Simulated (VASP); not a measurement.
# AlSi20H10Cl3 in VASP: notebook

Runs on AlSi20H10Cl3. Level: PBE. Tasks: single point.

Program: VASP 6.6.1. These are calculated values, not measurements. Logs are shortened: lines on timing, memory, paths and dates and some standing lists are left out, and cuts for length are marked.

## 1. The cell of the first run

The cell holds a slab with vacuum, 34 atoms: a = 7.679 Å, b = 7.679 Å, c = 20.254 Å, α = 90.00°, β = 90.00°, γ = 90.00°.

## 2. Single point, PBE

Input file INCAR:

```
SYSTEM = AlSi20H10Cl3
PREC = Accurate ; ENCUT = 400
EDIFF = 1E-6 ; ISMEAR = -1
SIGMA = 0.02 ; LREAL = Auto
LASPH = .TRUE. ; NELM = 120
ALGO = Normal ; ISIF = 2
LWAVE = .FALSE. ; LCHARG = .FALSE.
GGA = PE ; NBANDS = 80
GGA_COMPAT = .FALSE. ; NELMDL = -8
```

Input file KPOINTS:

```
regular mesh
0
G
  1 1 1
  0 0 0
```

Input file POSCAR:

```
AlSi20H10Cl3
1.0
    7.6791800000      0.0000000000      0.0000000000
    0.0000000000      7.6791800000      0.0000000000
    0.0000000000      0.0000000000     20.2543620000
H Si Al Cl
10 20 1 3
Direct
    0.4093926695      0.0000000000      0.0493720809
    0.0906086327      0.0000000000      0.0493720809
    0.9093939718      0.0000000000      0.0493720809
    0.5906099349      0.0000000000      0.0493720809
    0.4093926695      0.5000013022      0.0493720809
    0.0906086327      0.5000013022      0.0493720809
    0.9093939718      0.5000013022      0.0493720809
    0.5906099349      0.5000013022      0.0493720809
    0.2498053178      0.4668727651      0.4231779801
    0.7500149756      0.4713914767      0.4253108540
    0.2500006511      0.0000000000      0.0921036170
    0.7500019533      0.0000000000      0.0921036170
    0.2500006511      0.5000013022      0.0921036170
    0.7500019533      0.5000013022      0.0921036170
    0.2500006511      0.2491932732      0.1536064182
    0.7499889311      0.2490630510      0.1535323601
    0.2500006511      0.7520073758      0.1631846019
    0.7500019533      0.7519813313      0.1630858578
    0.0000651111      0.2487244732      0.2170297934
    0.4999492133      0.2487765621      0.2170594166
   -0.0001041778      0.7559921762      0.2318512921
    0.5001185022      0.7559791540      0.2318611665
   -0.0004167112      0.0032946226      0.2904065801
    0.5004570801      0.0032946226      0.2904016429
    0.0003516000      0.4865102784      0.2912409682
    0.4997017911      0.4865363229      0.2913150264
    0.2500006511      0.0996460560      0.3392355681
    0.7500540422      0.0978750335      0.3406821701
    0.2499876289      0.4121143143      0.3536127181
    0.7501321756      0.4107600030      0.3532424275
    0.7763980008      0.4804419222      0.5907566972
    0.6958815915      0.2210522478      0.5842297081
    1.0437442539      0.5300565946      0.5842692058
    0.5944905576      0.6827812345      0.5842840174
```

Potentials or basis: VASP PAW PBE potentials, release 64 (H, Si, Al, Cl).

Started as:

```
$ cat potpaw_PBE.64/H/POTCAR potpaw_PBE.64/Si/POTCAR potpaw_PBE.64/Al/POTCAR potpaw_PBE.64/Cl/POTCAR > POTCAR
$ mpirun -np 1 vasp_gam > vasp.out
```

OUTCAR:

```text
SYSTEM = AlSi20H10Cl3
   PREC = Accurate
   ENCUT = 400
   EDIFF = 1E-6
   ISMEAR = -1
   LREAL = Auto
   LASPH = .TRUE.
   NELM = 120
   ISIF = 2
   GGA = PE
   NELMDL = -8

 ion  position               nearest neighbor table
   1  0.409  0.000  0.049-  11 1.50
   2  0.091  0.000  0.049-  11 1.50
   3  0.909  0.000  0.049-  12 1.50
   4  0.591  0.000  0.049-  12 1.50
   5  0.409  0.500  0.049-  13 1.50
   6  0.091  0.500  0.049-  13 1.50
   7  0.909  0.500  0.049-  14 1.50
   8  0.591  0.500  0.049-  14 1.50
   9  0.250  0.467  0.423-  29 1.47
  10  0.750  0.471  0.425-  30 1.53
  11  0.250  0.000  0.092-   1 1.50   2 1.50  15 2.28  17 2.39
  12  0.750  0.000  0.092-   4 1.50   3 1.50  16 2.28  18 2.39
  13  0.250  0.500  0.092-   5 1.50   6 1.50  15 2.29  17 2.41
  14  0.750  0.500  0.092-   8 1.50   7 1.50  16 2.29  18 2.41
  15  0.250  0.249  0.154-  11 2.28  13 2.29  19 2.31  20 2.31
  16  0.750  0.249  0.154-  12 2.28  14 2.29  19 2.31  20 2.31
[... 8 lines left out ...]
  25  0.000  0.487  0.291-  19 2.37  29 2.37  30 2.37  21 2.39
  26  0.500  0.487  0.291-  20 2.37  29 2.37  30 2.37  22 2.39
  27  0.250  0.100  0.339-  23 2.29  24 2.29  29 2.42
  28  0.750  0.098  0.341-  23 2.29  24 2.29  30 2.42
  29  0.250  0.412  0.354-   9 1.47  26 2.37  25 2.37  27 2.42
  30  0.750  0.411  0.353-  10 1.53  25 2.37  26 2.37  28 2.42
  31  0.776  0.480  0.591-  32 2.09  33 2.09  34 2.09
  32  0.696  0.221  0.584-  31 2.09
  33  0.044  0.530  0.584-  31 2.09
  34  0.594  0.683  0.584-  31 2.09

  LATTYP: Found a simple tetragonal cell.
 ALAT       =     7.6791800000
 C/A-ratio  =     2.6375683341

  Lattice vectors:

 A1 = (   7.6791800000,   0.0000000000,   0.0000000000)
 A2 = (   0.0000000000,   7.6791800000,   0.0000000000)
 A3 = (   0.0000000000,   0.0000000000,  20.2543620000)

Analysis of symmetry for initial positions (statically):
=====================================================================
 Subroutine PRICEL returns:
 Original cell was already a primitive cell.

 Routine SETGRP: Setting up the symmetry group for a
 simple tetragonal supercell.

 Subroutine GETGRP returns: Found  1 space group operations
 (whereof  1 operations were pure point group operations)
 out of a pool of 16 trial point group operations.

The static configuration has the point symmetry C_1 .

Analysis of symmetry for dynamics (positions and initial velocities):
=====================================================================
 Subroutine PRICEL returns:
 Original cell was already a primitive cell.

 Routine SETGRP: Setting up the symmetry group for a
 simple tetragonal supercell.

 Subroutine GETGRP returns: Found  1 space group operations
 (whereof  1 operations were pure point group operations)
 out of a pool of 16 trial point group operations.

The dynamic configuration has the point symmetry C_1 .

 Subroutine INISYM returns: Found  1 space group operations
 (whereof  1 operations are pure point group operations),
 and found     1 'primitive' translations

----------------------------------------------------------------------------------------

                                     Primitive cell

  volume of cell :    1194.3958

  direct lattice vectors                    reciprocal lattice vectors
     7.679180000  0.000000000  0.000000000     0.130222237  0.000000000  0.000000000
     0.000000000  7.679180000  0.000000000     0.000000000  0.130222237  0.000000000
     0.000000000  0.000000000 20.254362000     0.000000000  0.000000000  0.049372081

  length of vectors
     7.679180000  7.679180000 20.254362000     0.130222237  0.130222237  0.049372081

  position of ions in fractional coordinates (direct lattice)
     0.409392670  0.000000000  0.049372081
     0.090608633  0.000000000  0.049372081
     0.909393972  0.000000000  0.049372081
     0.590609935  0.000000000  0.049372081
     0.409392670  0.500001302  0.049372081
     0.090608633  0.500001302  0.049372081
[... 26 lines left out ...]
     0.043744254  0.530056595  0.584269206
     0.594490558  0.682781234  0.584284017

[... 46 lines left out ...]
   TEBEG  =    0.0;   TEEND  =   0.0 temperature during run
   PSTRESS=    0.0 pullay stress
   NELECT =     114.0000    total number of electrons
   NUPDOWN=      -1.0000    fix difference up-down
   EMIN   =  10.00;   EMAX   =-10.00  energy-range for DOS
   EFERMI =   0.00;   METHOD = LEGACY
   ISMEAR =    -1;   SIGMA  =   0.02  broadening in eV -4-tet -1-fermi 0-gaus
   EFERMI_NEDOS =   21; number of points for ismear=-14 and -15
   IALGO  =     38    algorithm
   IMIX   =      4    mixing-type and parameters
     AMIX     =   0.40;   BMIX     =  1.00
     AMIX_MAG =   1.60;   BMIX_MAG =  1.00
  volume/ion in A,a.u.               =      35.13       237.06
  Fermi-wavevector in a.u.,A,eV,Ry     =   0.748159  1.413815  7.615743  0.559741
  Thomas-Fermi vector in A             =   1.844381
   LORBIT       =      0    0 simple, 1 ext, 2 COOP (PROOUT), +10 PAW based schemes
   GGA     = PE    functional components
   LHFCALC =     F    Hartree Fock is set to
   AEXX    =    0.0000 exact exchange contribution
   IVDW    =     0    specifies the selected vdW correction
   LEPSILON=     F    determine dielectric tensor
   LRPA    =     F    only Hartree local field effects (RPA)
 non-spin polarized calculation
  energy-cutoff  :      400.00
  volume of cell :     1194.40
 maximum number of plane-waves:     10858
 NGX is ok and might be reduce to    50
   NGX = 25   NGY = 25   NGZ = 67

 number of electron     113.9999996 magnetization

 Free energy of the ion-electron system (eV)
  ---------------------------------------------------
  ext. energy  EPLUGINS =         0.00000000
  ---------------------------------------------------
  free energy    TOTEN  =      -144.27516541 eV

  energy without entropy =     -144.27505660  energy(sigma->0) =     -144.27511100

 E-fermi :  -0.1649     XC(G=0):  -5.0475

 val. band max:       -0.3427441660   @ k =   0.0000   0.0000   0.0000
 cond. band min:       0.0129255674   @ k =   0.0000   0.0000   0.0000
 fundamental gap:      0.3556697335
 Fermi energy:        -0.1649092993

 k-point     1 :       0.0000    0.0000    0.0000
  band No.  band energies     occupation
      1     -16.6610      2.00000
      2     -16.2736      2.00000
      3     -16.2519      2.00000
      4     -11.9495      2.00000
      5     -10.7621      2.00000
      6     -10.1492      2.00000
[... 61 lines left out ...]
     68       2.1551      0.00000
     69       2.2671      0.00000
 [bands above 69 left out]

------------------------ aborting loop because EDIFF is reached ----------------------------------------

  FORCE on cell =-STRESS in cart. coord.  units (eV):
  Direction    XX          YY          ZZ          XY          YZ          ZX
  --------------------------------------------------------------------------------------
  -------------------------------------------------------------------------------------
  Total       33.3325092     11.7085817     -4.1094808      0.2769954      1.2142759     -0.0272418
  in kB       44.7126414     15.7060367     -5.5125085      0.3715650      1.6288448     -0.0365425
  external PRESSURE =      18.3020565 kB  Pullay stress =       0.0000000 kB

 VOLUME and BASIS-vectors are now :
 -----------------------------------------------------------------------------
  energy-cutoff  :      400.00
  volume of cell :     1194.40
      direct lattice vectors                 reciprocal lattice vectors
     7.679180000  0.000000000  0.000000000     0.130222237  0.000000000  0.000000000
     0.000000000  7.679180000  0.000000000     0.000000000  0.130222237  0.000000000
     0.000000000  0.000000000 20.254362000     0.000000000  0.000000000  0.049372081

 POSITION                                       TOTAL-FORCE (eV/Angst)
 -----------------------------------------------------------------------------------
      3.14380      0.00000      1.00000        -0.932221     -0.102226      0.097323
      0.69580      0.00000      1.00000         0.932306     -0.102157      0.097663
      6.98340      0.00000      1.00000        -0.931632     -0.102797      0.096519
      4.53540      0.00000      1.00000         0.931512     -0.102989      0.096286
      3.14380      3.83960      1.00000        -1.019304      0.125900      0.100346
      0.69580      3.83960      1.00000         1.019326      0.126068      0.100219
[... 26 lines left out ...]
      0.33592      4.07040     11.83400        -0.236579     -0.033299      0.154720
      4.56520      5.24320     11.83430         0.139829     -0.174784      0.158171
 -----------------------------------------------------------------------------------
    total drift:                               -0.000514     -0.000138      0.004822

  FREE ENERGIE OF THE ION-ELECTRON SYSTEM (eV)
  ---------------------------------------------------
  free  energy   TOTEN  =      -144.2751654096 eV

  energy  without entropy=     -144.2750565990  energy(sigma->0) =     -144.27511100
```

Run time: 3.5 min. Hardware: 1 thread of Intel Xeon (Emerald Rapids), shared host; peak memory 0.68 GiB.

What came out:

* Free energy: -144.2752 eV
* Largest force: 1.725 eV/Å

Forces in eV/Å, atoms in the order of the input:
```
H   -0.932 -0.102  0.097
H    0.932 -0.102  0.098
H   -0.932 -0.103  0.097
H    0.932 -0.103  0.096
H   -1.019  0.126  0.100
H    1.019  0.126  0.100
H   -1.018  0.122  0.104
H    1.018  0.122  0.104
H   -0.001  0.073  0.489
H    0.002 -0.206 -0.382
Si   0.001 -0.419 -0.233
Si  -0.001 -0.427 -0.250
Si   0.000  0.514 -0.063
Si   0.000  0.512 -0.063
Si   0.003  0.150  0.206
Si   0.000  0.148  0.235
Si   0.001 -0.080 -0.174
Si   0.000 -0.080 -0.164
Si   0.005  0.158  0.379
Si  -0.007  0.158  0.378
Si   0.011 -1.664 -0.451
Si  -0.012 -1.665 -0.450
Si   0.001  1.087  0.350
Si   0.000  1.091  0.354
Si  -0.018  0.423  0.109
Si   0.024  0.422  0.105
Si   0.004 -0.059  0.267
Si  -0.005 -0.077  0.339
Si   0.002 -0.215 -1.293
Si  -0.006  0.075 -0.445
Al   0.014 -0.026 -0.508
Cl   0.079  0.228  0.158
Cl  -0.237 -0.033  0.155
Cl   0.140 -0.175  0.158
```

Levels at points of the mesh, in eV from the Fermi level:
```tsv
k point	band 53	band 54	band 55	band 56	band 57	band 58	band 59	band 60	band 61	band 62
(0.00, 0.00, 0.00)	-1.14	-1.05	-1.05	-0.79	-0.18	0.18	0.86	1.22	1.33	1.63
```

Caveat: the k points lie up to 0.82 Å⁻¹ apart, too coarse for converged energies, forces and pressures; there is no dipole correction, which matters where the two faces differ.

(Continued in part 2 of 2.)
